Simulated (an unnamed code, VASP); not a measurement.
**I: VASP beside the unnamed code**

```
I
1.0
     4.35311    0.00000    0.00000
     1.71770    3.99989    0.00000
     0.00000    0.00000    9.79344
I
4
Cartesian
  3.9596 0.5972 8.6613
  2.6419 2.5971 6.0288
  2.1112 3.4027 1.1321
  3.4289 1.4028 3.7646
```

Alike in both runs: task relaxation of cell and atoms; functional LDA; k mesh 6 × 6 × 2; no spin polarisation.

```csv
,VASP,unnamed code
version,VASP 6.6.1,unnamed code
potentials or method,"VASP PAW LDA potentials, release 64 (I), cutoff 600 eV","plane waves, PAW"
occupations,"gaussian, width 0.01 eV",fixed
valence electrons in the cell,28,68
```

VASP gave:

| Property | Result |
| --- | --- |
| relaxed volume (Å³/atom) | 37.01 |
| relaxed length of the cell vector where the two differ most in proportion (Å) | 9.592 |

What did the unnamed code give for the same quantities?

Relaxed volume (Å³/atom): 36.98; relaxed length of the cell vector where the two differ most in proportion (Å): 9.554.

LDA's correlation is that of Perdew and Zunger in VASP and of Perdew and Wang (1992) in the unnamed code. VASP's potentials hold 28 valence electrons a cell and the unnamed code's 68, so a difference there can come from the potentials and not from the codes.

Spin-orbit coupling is off throughout.

How long it took:

- unnamed code: 73 s of wall time on 1 thread of an Arm Neoverse V2.

Each run was timed once on a host shared with other jobs, which can slow it. The unnamed code's time covers its whole relaxation, of 9 steps. The unnamed code was a development build. These times show the scale of the cost.
